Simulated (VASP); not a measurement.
# ZrAl2N3 (P3m1) in VASP: single point with PBE

Aim: the single point of ZrAl2N3 with PBE.

Everything below comes from runs of VASP 6.6.1. Logs are shortened: lines on timing, memory, paths and dates and some standing lists are left out, and cuts for length are marked.

**1. The cell of the first run**

Symmetry: P3m1, No. 156, trigonal system. Conventional cell: a = 3.250 Å, b = 3.250 Å, c = 8.077 Å, α = 90.00°, β = 90.00°, γ = 120.00°. Zr (site symmetry 3m) has 4 N at 2.10 to 2.19 Å within 2.8 Å. Al (site symmetry 3m) has 4 N at 1.93 to 1.95 Å within 2.6 Å. Within 2.6 Å of Al (site symmetry 3m) lie 4 N at 1.93 to 1.96 Å. Within 2.6 Å of N (site symmetry 3m) lie 3 Al at 1.95 Å and 1 Zr at 2.19 Å. Within 2.6 Å of N (site symmetry 3m) lie 1 Al at 1.93 Å and 3 Zr at 2.10 Å. N (site symmetry 3m) has 4 Al at 1.93 to 1.96 Å within 2.6 Å.

**2. Single point, PBE**

File POSCAR:

```
ZrAl2N3
1.0
    3.2500796607      0.0000000000      0.0000000000
   -1.6250398304      2.8146515505      0.0000000000
    0.0000000000      0.0000000000      8.0772150809
Zr Al N
1 2 3
Direct
    0.3333333333      0.6666666667      0.6724898907
    0.0000000000      0.0000000000      0.0098914868
    0.6666666667      0.3333333333      0.3183809291
    0.3333333333      0.6666666667      0.9436338793
    0.6666666667      0.3333333333      0.5568937746
    0.0000000000      0.0000000000      0.2487100394
```

File INCAR.step1:

```
SYSTEM = ZrAl2N3
PREC     = Accurate       ! precision mode
ENCUT    = 520            ! plane-wave cutoff, eV
EDIFF    = 1E-6           ! SCF threshold, eV
ISMEAR   = 0              ! smearing method
SIGMA    = 0.1            ! smearing width, eV
LREAL    = .False.        ! projectors in reciprocal space
LASPH    = .True.         ! aspherical terms in the spheres
NELM     = 100            ! most SCF steps
ALGO     = Normal         ! electronic algorithm
ISIF     = 2              ! what is computed and relaxed
LWAVE    = .False.        ! write WAVECAR
LCHARG   = .True.         ! write CHGCAR
LMAXMIX  = 4              ! l up to which the mixer works
GGA      = PE             ! functional
NBANDS   = 26             ! bands
```

File KPOINTS.step1:

```
regular mesh
0
Gamma
  12 12 6
  0 0 0
```

File INCAR.step2:

```
SYSTEM = ZrAl2N3
PREC     = Accurate       ! precision mode
ENCUT    = 520            ! plane-wave cutoff, eV
EDIFF    = 1E-6           ! SCF threshold, eV
ISMEAR   = -5             ! smearing method
SIGMA    = 0.1            ! smearing width, eV
LREAL    = .False.        ! projectors in reciprocal space
LASPH    = .True.         ! aspherical terms in the spheres
NELM     = 100            ! most SCF steps
ALGO     = Normal         ! electronic algorithm
ISIF     = 2              ! what is computed and relaxed
LWAVE    = .False.        ! write WAVECAR
LCHARG   = .False.        ! write CHGCAR
LMAXMIX  = 4              ! l up to which the mixer works
GGA      = PE             ! functional
LORBIT   = 11             ! projections on sites
NBANDS   = 26             ! bands
NEDOS    = 2001           ! points of the DOS
ICHARG   = 11             ! starting density
```

File KPOINTS.step2:

```
regular mesh
0
Gamma
  18 18 9
  0 0 0
```

Potentials or basis: VASP PAW PBE potentials, release 64 (Zr_sv, Al, N).

Run with:

```console
cat potpaw_PBE.64/Zr_sv/POTCAR potpaw_PBE.64/Al/POTCAR potpaw_PBE.64/N/POTCAR > POTCAR
cp INCAR.step1 INCAR
cp KPOINTS.step1 KPOINTS
mpirun -np 1 vasp_std > vasp.out
cp INCAR.step2 INCAR
cp KPOINTS.step2 KPOINTS
mpirun -np 1 vasp_std > vasp.out
```

OUTCAR:

```text
SYSTEM = ZrAl2N3
   PREC = Accurate
   ENCUT = 520
   EDIFF = 1E-6
   ISMEAR = -5
   LREAL = .False.
   LASPH = .True.
   NELM = 100
   ISIF = 2
   GGA = PE
   LORBIT = 11
   ICHARG = 11

 ion  position               nearest neighbor table
   1  0.333  0.667  0.672-   5 2.10   5 2.10   5 2.10   4 2.19   2 3.31   2 3.31   2 3.31   3 3.42
                             3 3.42   3 3.42
   2  0.000  0.000  0.010-   6 1.93   4 1.95   4 1.95   4 1.95   3 3.12   3 3.12   3 3.12   1 3.31
                             1 3.31   1 3.31
   3  0.667  0.333  0.318-   5 1.93   6 1.96   6 1.96   6 1.96   2 3.12   2 3.12   2 3.12   1 3.42
                             1 3.42   1 3.42
   4  0.333  0.667  0.944-   2 1.95   2 1.95   2 1.95   1 2.19
   5  0.667  0.333  0.557-   3 1.93   1 2.10   1 2.10   1 2.10
   6  0.000  0.000  0.249-   2 1.93   3 1.96   3 1.96   3 1.96

  LATTYP: Found a hexagonal cell.
 ALAT       =     3.2500796607
 C/A-ratio  =     2.4852360324

  Lattice vectors:

 A1 = (   3.2500796607,   0.0000000000,   0.0000000000)
 A2 = (  -1.6250398304,   2.8146515505,   0.0000000000)
 A3 = (   0.0000000000,   0.0000000000,   8.0772150809)

Analysis of symmetry for initial positions (statically):
=====================================================================
 Subroutine PRICEL returns:
 Original cell was already a primitive cell.

 Routine SETGRP: Setting up the symmetry group for a
 hexagonal supercell.

 Subroutine GETGRP returns: Found  6 space group operations
 (whereof  6 operations were pure point group operations)
 out of a pool of 24 trial point group operations.

The static configuration has the point symmetry C_3v.

Analysis of symmetry for dynamics (positions and initial velocities):
=====================================================================
 Subroutine PRICEL returns:
 Original cell was already a primitive cell.

 Routine SETGRP: Setting up the symmetry group for a
 hexagonal supercell.

 Subroutine GETGRP returns: Found  6 space group operations
 (whereof  6 operations were pure point group operations)
 out of a pool of 24 trial point group operations.

The dynamic configuration has the point symmetry C_3v.

 Subroutine INISYM returns: Found  6 space group operations
 (whereof  6 operations are pure point group operations),
 and found     1 'primitive' translations

----------------------------------------------------------------------------------------

                                     Primitive cell

  volume of cell :      73.8891

  direct lattice vectors                    reciprocal lattice vectors
     3.250079661  0.000000000  0.000000000     0.307684766  0.177641883  0.000000000
    -1.625039830  2.814651550  0.000000000     0.000000000  0.355283765  0.000000000
     0.000000000  0.000000000  8.077215081     0.000000000  0.000000000  0.123805048

  length of vectors
     3.250079661  3.250079661  8.077215081     0.355283765  0.355283765  0.123805048

  position of ions in fractional coordinates (direct lattice)
     0.333333333  0.666666667  0.672489891
     0.000000000  0.000000000  0.009891487
     0.666666667  0.333333333  0.318380929
     0.333333333  0.666666667  0.943633879
     0.666666667  0.333333333  0.556893775
     0.000000000  0.000000000  0.248710039

  ion indices of the primitive-cell ions
   primitive index   ion index
                 1           1
                 2           2
                 3           3
                 4           4
                 5           5
                 6           6

----------------------------------------------------------------------------------------

 KPOINTS: regular mesh

Automatic generation of k-mesh.
 Grid dimensions read from file:
 generate k-points for:   18   18    9

 Generating k-lattice:

  Cartesian coordinates                     Fractional coordinates (reciprocal lattice)
     0.017093598  0.009868993  0.000000000     0.055555556 -0.000000000  0.000000000
     0.000000000  0.019737987  0.000000000     0.000000000  0.055555556  0.000000000
     0.000000000  0.000000000  0.013756116     0.000000000  0.000000000  0.111111111

  Length of vectors
     0.019737987  0.019737987  0.013756116

  Shift w.r.t. Gamma in fractional coordinates (k-lattice)
     0.000000000  0.000000000  0.000000000

 TETIRR: Found   4263 inequivalent tetrahedra from    17496

 Subroutine IBZKPT returns following result:
 ===========================================

 Found    293 irreducible k-points:

 Following reciprocal coordinates:
            Coordinates               Weight
  0.000000  0.000000  0.000000      1.000000
  0.055556  0.000000  0.000000      6.000000
  0.111111  0.000000  0.000000      6.000000
  0.166667  0.000000  0.000000      6.000000
  0.222222  0.000000  0.000000      6.000000
  0.277778  0.000000  0.000000      6.000000
[... 16 lines left out ...]
  0.333333  0.111111  0.000000     12.000000
  0.388889  0.111111  0.000000     12.000000
 [... further k-points ...]
   k-points           NKPTS =    293   k-points in BZ     NKDIM =    293   number of bands    NBANDS=     26
   number of dos      NEDOS =   2001   number of ions     NIONS =      6
   total plane-waves  NPLWV =  34560
   dimension x,y,z NGX =    24 NGY =   24 NGZ =   60
   dimension x,y,z NGXF=    48 NGYF=   48 NGZF=  120
   ions per type =               1   2   3
   NGX,Y,Z   is equivalent  to a cutoff of  12.28, 12.28, 12.35 a.u.
   NGXF,Y,Z  is equivalent  to a cutoff of  24.55, 24.55, 24.70 a.u.
 SYSTEM =  ZrAl2N3
   PREC   = accura    normal or accurate (medium, high low for compatibility)
   ISTART =      0    job   : 0-new  1-cont  2-samecut
   ICHARG =     11    charge: 1-file 2-atom 10-const
   ISPIN  =      1    spin polarized calculation?
   LNONCOLLINEAR =      F non collinear calculations
   LSORBIT =      F    spin-orbit coupling
   LASPH  =      T    aspherical Exc in radial PAW
   ENCUT  =  520.0 eV  38.22 Ry    6.18 a.u.   6.04  6.04 15.02*2*pi/ulx,y,z
   NELM   =    100;   NELMIN=  2; NELMDL=  0     # of ELM steps
   EDIFF  = 0.1E-05   stopping-criterion for ELM
   LREAL  =      F    real-space projection
[... 7 lines left out ...]
   TEBEG  =    0.0;   TEEND  =   0.0 temperature during run
   PSTRESS=    0.0 pullay stress
   NELECT =      33.0000    total number of electrons
   NUPDOWN=      -1.0000    fix difference up-down
   EMIN   =  10.00;   EMAX   =-10.00  energy-range for DOS
   EFERMI =   0.00;   METHOD = LEGACY
   ISMEAR =    -5;   SIGMA  =   0.10  broadening in eV -4-tet -1-fermi 0-gaus
   EFERMI_NEDOS =   21; number of points for ismear=-14 and -15
   IALGO  =     38    algorithm
   IMIX   =      4    mixing-type and parameters
     AMIX     =   0.40;   BMIX     =  1.00
     AMIX_MAG =   1.60;   BMIX_MAG =  1.00
  volume/ion in A,a.u.               =      12.31        83.10
  Fermi-wavevector in a.u.,A,eV,Ry     =   1.251371  2.364748 21.305759  1.565929
  Thomas-Fermi vector in A             =   2.385321
   LORBIT       =     11    0 simple, 1 ext, 2 COOP (PROOUT), +10 PAW based schemes
   GGA     = PE    functional components
   LHFCALC =     F    Hartree Fock is set to
   AEXX    =    0.0000 exact exchange contribution
   IVDW    =     0    specifies the selected vdW correction
   LEPSILON=     F    determine dielectric tensor
   LRPA    =     F    only Hartree local field effects (RPA)
 non-spin polarized calculation
 Fermi weights with tetrahedron method with Bloechl corrections
  energy-cutoff  :      520.00
  volume of cell :       73.89
 maximum number of plane-waves:      2028

 number of electron      33.0000004 magnetization

 Free energy of the ion-electron system (eV)
  ---------------------------------------------------
  ext. energy  EPLUGINS =         0.00000000
  ---------------------------------------------------
  free energy    TOTEN  =       -48.21670602 eV

  energy without entropy =      -48.21670602  energy(sigma->0) =      -48.21670602

 E-fermi :   8.4772     XC(G=0): -10.8900

 val. band max:        8.4824579939   @ k =   0.2222   0.1667   0.1111
 cond. band min:       8.4491031360   @ k =   0.0000   0.0000   0.1111
 fundamental gap:     -0.0333548579
 Fermi energy:         8.4771864561

 k-point     1 :       0.0000    0.0000    0.0000
  band No.  band energies     occupation
      1     -40.7361      2.00000
      2     -19.0732      2.00000
      3     -18.5055      2.00000
      4     -18.5055      2.00000
      5      -8.2705      2.00000
      6      -7.0122      2.00000
[... 18 lines left out ...]
     25      15.8319      0.00000
     26      16.2546      0.00000

 k-point     2 :       0.0556    0.0000    0.0000
  band No.  band energies     occupation
      1     -40.7332      2.00000
      2     -19.0689      2.00000
      3     -18.5340      2.00000
      4     -18.5113      2.00000
      5      -8.2363      2.00000
      6      -6.9899      2.00000
[... 18 lines left out ...]
     25      15.6300      0.00000
     26      16.3369      0.00000

 k-point     3 :       0.1111    0.0000    0.0000
  band No.  band energies     occupation
      1     -40.7250      2.00000
      2     -19.0570      2.00000
      3     -18.6147      2.00000
      4     -18.5280      2.00000
      5      -8.1355      2.00000
      6      -6.9251      2.00000
[... 572 lines left out ...]
 k-point    23 :       0.3333    0.1111    0.0000
  band No.  band energies     occupation
      1     -40.6485      2.00000
      2     -19.3029      2.00000
      3     -18.8979      2.00000
      4     -18.7323      2.00000
      5      -6.9256      2.00000
      6      -6.3366      2.00000
[... 18 lines left out ...]
     25      15.6079      0.00000
     26      16.1827      0.00000

 k-point    24 :       0.3889    0.1111    0.0000
  band No.  band energies     occupation
      1     -40.6406      2.00000
      2     -19.3631      2.00000
      3     -18.8865      2.00000
      4     -18.7533      2.00000
      5      -6.7192      2.00000
      6      -6.3389      2.00000
[... 18 lines left out ...]
     25      15.5585      0.00000
     26      16.2464      0.00000

 [... further k-points ...]
[... 5 lines left out ...]
  --------------------------------------------------------------------------------------
  -------------------------------------------------------------------------------------
  Total       -0.0803993     -0.0803993     -0.0209925      0.0000000      0.0000000     -0.0000000
  in kB       -1.7433413     -1.7433413     -0.4551925      0.0000000      0.0000000     -0.0000000
  external PRESSURE =      -1.3139584 kB  Pullay stress =       0.0000000 kB

 VOLUME and BASIS-vectors are now :
 -----------------------------------------------------------------------------
  energy-cutoff  :      520.00
  volume of cell :       73.89
      direct lattice vectors                 reciprocal lattice vectors
     3.250079661  0.000000000  0.000000000     0.307684766  0.177641883  0.000000000
    -1.625039830  2.814651550  0.000000000     0.000000000  0.355283765  0.000000000
     0.000000000  0.000000000  8.077215081     0.000000000  0.000000000  0.123805048

 POSITION                                       TOTAL-FORCE (eV/Angst)
 -----------------------------------------------------------------------------------
     -0.00000      1.87643      5.43185        -0.000000     -0.000000     -0.012511
      0.00000      0.00000      0.07990         0.000000      0.000000      0.001424
      1.62504      0.93822      2.57163         0.000000     -0.000000      0.006426
     -0.00000      1.87643      7.62193         0.000000      0.000000      0.022564
      1.62504      0.93822      4.49815         0.000000     -0.000000     -0.018431
      0.00000      0.00000      2.00888         0.000000     -0.000000      0.000528
 -----------------------------------------------------------------------------------
    total drift:                                0.001574     -0.000908      0.004276

  FREE ENERGIE OF THE ION-ELECTRON SYSTEM (eV)
  ---------------------------------------------------
  free  energy   TOTEN  =       -48.2167060157 eV

  energy  without entropy=      -48.2167060157  energy(sigma->0) =      -48.21670602

 total charge

# of ion       s       p       d       tot
------------------------------------------
    1        2.207   6.049   1.720   9.975
    2        0.352   0.400   0.000   0.751
    3        0.352   0.391   0.000   0.743
    4        1.227   2.538   0.000   3.766
    5        1.259   2.540   0.000   3.799
    6        1.221   2.559   0.000   3.781
--------------------------------------------------
tot          6.619  14.477   1.720  22.815
```

Wall time 7.5 min (1 thread of Intel Xeon 8259CL, shared host); peak memory 0.57 GiB.

Results:

| Property | Result |
| --- | --- |
| Valence electrons inside the program's atomic spheres | Zr 9.97; Al 0.75, 0.74; N 3.77, 3.80, 3.78 |

Caveat: an odd number of electrons without spin polarisation forces a metal; a magnetic or distorted state may lie lower.
